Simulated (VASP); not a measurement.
# BiN (P4/nmm) in VASP: further runs, part 2 of 3

VASP 6.6.1. Earlier steps stand in the parts before.

## 3. Single point, PBE

This run uses another cell than the first one, of 21.81 Å³/atom.

Contents of INCAR:

```
SYSTEM = BiN
  ALGO = Normal
  EDIFF = 1E-7
  ENCUT = 520
  GGA = PE
  ISIF = 2
  ISMEAR = 0
  LASPH = .True.
  LCHARG = .True.
  LELF = .True.
  LREAL = .False.
  LVHAR = .True.
  LWAVE = .False.
  NBANDS = 28
  NELM = 80
  PREC = Accurate
  SIGMA = 0.05
```

Contents of KPOINTS:

```
k-points
0
Gamma
  8 8 6
  0 0 0
```

Contents of POSCAR:

```
BiN
1.0
    4.0523051354      0.0000000000      0.0000000000
    0.0000000000      4.0523051354      0.0000000000
    0.0000000000      0.0000000000      5.3118893794
Bi N
2 2
Direct
    0.5000000000      0.0000000000      0.2086526736
    0.0000000000      0.5000000000      0.7913473264
    0.0000000000      0.0000000000      0.0000000000
    0.5000000000      0.5000000000      0.0000000000
```

Potentials or basis: VASP PAW PBE potentials, release 64 (Bi_d, N).

On the command line:

```console
$ cat potpaw_PBE.64/Bi_d/POTCAR potpaw_PBE.64/N/POTCAR > POTCAR
$ mpirun -np 1 vasp_std > vasp.out
```

OUTCAR:

```text
SYSTEM = BiN
   EDIFF = 1E-7
   ENCUT = 520
   GGA = PE
   ISIF = 2
   ISMEAR = 0
   LASPH = .True.
   LREAL = .False.
   NELM = 80
   PREC = Accurate

 ion  position               nearest neighbor table
   1  0.500  0.000  0.209-   3 2.31   4 2.31   4 2.31   3 2.31   2 3.62   2 3.62   2 3.62   2 3.62

   2  0.000  0.500  0.791-   3 2.31   4 2.31   3 2.31   4 2.31   1 3.62   1 3.62   1 3.62   1 3.62

   3  0.000  0.000  0.000-   1 2.31   2 2.31   2 2.31   1 2.31
   4  0.500  0.500  0.000-   1 2.31   2 2.31   1 2.31   2 2.31

  LATTYP: Found a simple tetragonal cell.
 ALAT       =     4.0523051354
 C/A-ratio  =     1.3108315396

  Lattice vectors:

 A1 = (   4.0523051354,   0.0000000000,   0.0000000000)
 A2 = (   0.0000000000,   4.0523051354,   0.0000000000)
 A3 = (   0.0000000000,   0.0000000000,   5.3118893794)

Analysis of symmetry for initial positions (statically):
=====================================================================
 Subroutine PRICEL returns:
 Original cell was already a primitive cell.

 Routine SETGRP: Setting up the symmetry group for a
 simple tetragonal supercell.

 Subroutine GETGRP returns: Found 16 space group operations
 (whereof  8 operations were pure point group operations)
 out of a pool of 16 trial point group operations.

The static configuration has the point symmetry D_2d.
 The point group associated with its full space group is D_4h.

Analysis of symmetry for dynamics (positions and initial velocities):
=====================================================================
 Subroutine PRICEL returns:
 Original cell was already a primitive cell.

 Routine SETGRP: Setting up the symmetry group for a
 simple tetragonal supercell.

 Subroutine GETGRP returns: Found 16 space group operations
 (whereof  8 operations were pure point group operations)
 out of a pool of 16 trial point group operations.

The dynamic configuration has the point symmetry D_2d.
 The point group associated with its full space group is D_4h.

 Subroutine INISYM returns: Found 16 space group operations
 (whereof  8 operations are pure point group operations),
 and found     1 'primitive' translations

----------------------------------------------------------------------------------------

                                     Primitive cell

  volume of cell :      87.2275

  direct lattice vectors                    reciprocal lattice vectors
     4.052305135  0.000000000  0.000000000     0.246773125  0.000000000  0.000000000
     0.000000000  4.052305135  0.000000000     0.000000000  0.246773125  0.000000000
     0.000000000  0.000000000  5.311889379     0.000000000  0.000000000  0.188256932

  length of vectors
     4.052305135  4.052305135  5.311889379     0.246773125  0.246773125  0.188256932

  position of ions in fractional coordinates (direct lattice)
     0.500000000  0.000000000  0.208652674
     0.000000000  0.500000000  0.791347326
     0.000000000  0.000000000  0.000000000
     0.500000000  0.500000000  0.000000000

  ion indices of the primitive-cell ions
   primitive index   ion index
                 1           1
                 2           2
                 3           3
                 4           4

----------------------------------------------------------------------------------------

 KPOINTS: k-points

Automatic generation of k-mesh.
 Grid dimensions read from file:
 generate k-points for:    8    8    6

 Generating k-lattice:

  Cartesian coordinates                     Fractional coordinates (reciprocal lattice)
     0.030846641  0.000000000  0.000000000     0.125000000  0.000000000  0.000000000
     0.000000000  0.030846641  0.000000000     0.000000000  0.125000000  0.000000000
     0.000000000  0.000000000  0.031376155     0.000000000  0.000000000  0.166666667

  Length of vectors
     0.030846641  0.030846641  0.031376155

  Shift w.r.t. Gamma in fractional coordinates (k-lattice)
     0.000000000  0.000000000  0.000000000

 Subroutine IBZKPT returns following result:
 ===========================================

 Found     60 irreducible k-points:

 Following reciprocal coordinates:
            Coordinates               Weight
  0.000000  0.000000  0.000000      1.000000
  0.125000  0.000000  0.000000      4.000000
  0.250000  0.000000  0.000000      4.000000
  0.375000  0.000000  0.000000      4.000000
  0.500000  0.000000  0.000000      2.000000
  0.125000  0.125000  0.000000      4.000000
[... 16 lines left out ...]
  0.375000  0.125000  0.166667     16.000000
  0.500000  0.125000  0.166667      8.000000
 [... further k-points ...]
   k-points           NKPTS =     60   k-points in BZ     NKDIM =     60   number of bands    NBANDS=     28
   number of dos      NEDOS =    301   number of ions     NIONS =      4
   total plane-waves  NPLWV =  36000
   dimension x,y,z NGX =    30 NGY =   30 NGZ =   40
   dimension x,y,z NGXF=    60 NGYF=   60 NGZF=   80
   ions per type =               2   2
   NGX,Y,Z   is equivalent  to a cutoff of  12.31, 12.31, 12.52 a.u.
   NGXF,Y,Z  is equivalent  to a cutoff of  24.62, 24.62, 25.04 a.u.
 SYSTEM =  BiN
   PREC   = accura    normal or accurate (medium, high low for compatibility)
   ISTART =      0    job   : 0-new  1-cont  2-samecut
   ICHARG =      2    charge: 1-file 2-atom 10-const
   ISPIN  =      1    spin polarized calculation?
   LNONCOLLINEAR =      F non collinear calculations
   LSORBIT =      F    spin-orbit coupling
   LASPH  =      T    aspherical Exc in radial PAW
   ENCUT  =  520.0 eV  38.22 Ry    6.18 a.u.   7.53  7.53  9.88*2*pi/ulx,y,z
   NELM   =     80;   NELMIN=  2; NELMDL= -5     # of ELM steps
   EDIFF  = 0.1E-06   stopping-criterion for ELM
   LREAL  =      F    real-space projection
   EDIFFG = 0.1E-05   stopping-criterion for IOM
   NSW    =      0    number of steps for IOM
   IBRION =     -1    ionic relax: 0-MD 1-quasi-New 2-CG
   NFREE  =      0    steps in history (QN), initial steepest desc. (CG)
   ISIF   =      2    stress and relaxation
   ISYM   =      2    0-nonsym 1-usesym 2-fastsym
   POTIM  = 0.5000    time-step for ionic-motion
   TEBEG  =    0.0;   TEEND  =   0.0 temperature during run
   PSTRESS=    0.0 pullay stress
   NELECT =      40.0000    total number of electrons
   NUPDOWN=      -1.0000    fix difference up-down
   EMIN   =  10.00;   EMAX   =-10.00  energy-range for DOS
   EFERMI =   0.00;   METHOD = LEGACY
   ISMEAR =     0;   SIGMA  =   0.05  broadening in eV -4-tet -1-fermi 0-gaus
   EFERMI_NEDOS =   21; number of points for ismear=-14 and -15
   IALGO  =     38    algorithm
   IMIX   =      4    mixing-type and parameters
     AMIX     =   0.40;   BMIX     =  1.00
     AMIX_MAG =   1.60;   BMIX_MAG =  1.00
  volume/ion in A,a.u.               =      21.81       147.16
  Fermi-wavevector in a.u.,A,eV,Ry     =   1.262439  2.385664 21.684315  1.593752
  Thomas-Fermi vector in A             =   2.395847
   LORBIT       =      0    0 simple, 1 ext, 2 COOP (PROOUT), +10 PAW based schemes
   GGA     = PE    functional components
   LHFCALC =     F    Hartree Fock is set to
   AEXX    =    0.0000 exact exchange contribution
   IVDW    =     0    specifies the selected vdW correction
   LEPSILON=     F    determine dielectric tensor
   LRPA    =     F    only Hartree local field effects (RPA)
 non-spin polarized calculation
 Gauss-broadening in eV      SIGMA  =   0.05
  energy-cutoff  :      520.00
  volume of cell :       87.23
 maximum number of plane-waves:      2376
   NGX = 15   NGY = 15   NGZ = 19

 number of electron      40.0000002 magnetization

 Free energy of the ion-electron system (eV)
  ---------------------------------------------------
  ext. energy  EPLUGINS =         0.00000000
  ---------------------------------------------------
  free energy    TOTEN  =       -21.96951843 eV

  energy without entropy =      -21.96830512  energy(sigma->0) =      -21.96891177

 E-fermi :   5.7567     XC(G=0):  -9.5420

 val. band max:        5.7526390508   @ k =   0.5000   0.5000   0.0000
 cond. band min:       5.8361114637   @ k =   0.1250   0.0000   0.3333
 fundamental gap:      0.0834724130
 Fermi energy:         5.7566641828

 k-point     1 :       0.0000    0.0000    0.0000
  band No.  band energies     occupation
      1     -17.0163      2.00000
      2     -16.9221      2.00000
      3     -16.9221      2.00000
      4     -16.8927      2.00000
      5     -16.8599      2.00000
      6     -16.8582      2.00000
[... 20 lines left out ...]
     27      12.9088      0.00000
[... 691 lines left out ...]
      6     -16.8612      2.00000
[... 20 lines left out ...]
     27      13.5564      0.00000
     28      13.5564      0.00000

 [... further k-points ...]
[... 5 lines left out ...]
  --------------------------------------------------------------------------------------
  -------------------------------------------------------------------------------------
  Total        0.0549450      0.0549450      0.0315368      0.0000000      0.0000000      0.0000000
  in kB        1.0092183      1.0092183      0.5792617      0.0000000      0.0000000      0.0000000
  external PRESSURE =       0.8658995 kB  Pullay stress =       0.0000000 kB

 VOLUME and BASIS-vectors are now :
 -----------------------------------------------------------------------------
  energy-cutoff  :      520.00
  volume of cell :       87.23
      direct lattice vectors                 reciprocal lattice vectors
     4.052305135  0.000000000  0.000000000     0.246773125  0.000000000  0.000000000
     0.000000000  4.052305135  0.000000000     0.000000000  0.246773125  0.000000000
     0.000000000  0.000000000  5.311889379     0.000000000  0.000000000  0.188256932

 POSITION                                       TOTAL-FORCE (eV/Angst)
 -----------------------------------------------------------------------------------
      2.02615      0.00000      1.10834         0.000000      0.000000      0.039994
      0.00000      2.02615      4.20355        -0.000000     -0.000000     -0.039994
      0.00000      0.00000      0.00000        -0.000000      0.000000     -0.000000
      2.02615      2.02615      0.00000        -0.000000      0.000000     -0.000000
 -----------------------------------------------------------------------------------
    total drift:                                0.000000      0.000000      0.000000

  FREE ENERGIE OF THE ION-ELECTRON SYSTEM (eV)
  ---------------------------------------------------
  free  energy   TOTEN  =       -21.9695184313 eV

  energy  without entropy=      -21.9683051154  energy(sigma->0) =      -21.96891177
```

stdout:

```text
POSCAR found type information on POSCAR BiN
 POSCAR found :  2 types and       4 ions
 scaLAPACK will be used
 LDA part: xc-table for (Slater+PW92), standard interpolation
 POSCAR, INCAR and KPOINTS ok, starting setup
 FFT: planning ... GRIDC
 FFT: planning ... GRID_SOFT
 FFT: planning ... GRID
 WAVECAR not read
 entering main loop
```

Run time: 2.3 min. Hardware: 1 thread of Intel Xeon Platinum 8488C (Sapphire Rapids), shared host; peak memory 0.25 GiB.

What came out:

| Item | Value |
| --- | --- |
| Free energy | -21.9695 eV |
| Pressure | 0.1 GPa |
| Largest force | 0.040 eV/Å |
| Band gap on the k mesh | zero (bands 20 and 21 overlap by 0.32 eV) |

Forces in eV/Å, atoms in the order of the input:
```
Bi   0.000  0.000  0.040
Bi   0.000  0.000 -0.040
N    0.000  0.000  0.000
N    0.000  0.000  0.000
```

Caveat: spin-orbit coupling is left out, which moves the levels of the heavy elements; this functional lacks dispersion, which binds layers or chains, so the pressure and a relaxed spacing across them are unreliable.

(Continued in part 3 of 3.)

The gap in the log of VASP goes by the Fermi energy; the results here count the filled bands.